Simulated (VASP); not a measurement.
## Os: single point with PBEsol

Crystal: Os.

```
Os
1.0
     2.72672    0.00000    0.00000
    -1.36336    2.36140    0.00000
     0.00000    0.00000    4.31409
Os
2
Direct
  0.33333 0.66667 0.75000
  0.66667 0.33333 0.25000
```

- Program: VASP 6.6.1
- Task: single point
- Functional: PBEsol
- Potentials or basis: VASP PAW PBE potentials, release 64 (Os)
- Cutoff: 520 eV
- k mesh: 18 × 18 × 10
- Occupations: gaussian, width 0.05 eV
- Spin: no spin polarisation
- Dipole correction: no
- k mesh for the DOS: 27 × 27 × 15
- Occupations for the DOS: tetrahedron
- Further INCAR settings: ALGO = Normal; EDIFF = 1e-06

```json
{
  "Valence electrons inside the program's atomic spheres": "Os 7.51"
}
```

Levels at points of the mesh, in eV from the Fermi level:
```
           k point  band 6  band 7  band 8  band 9  band 10  band 11
(0.00, 0.00, 0.00)   -2.27   -2.27   -1.59   -1.59    -0.05     1.69
```

Run time: 2.2 min on 1 thread of Intel Xeon 8481C, on a shared host, peak memory 0.31 GiB.

Caveat: spin-orbit coupling is left out, which moves the levels of the heavy elements.
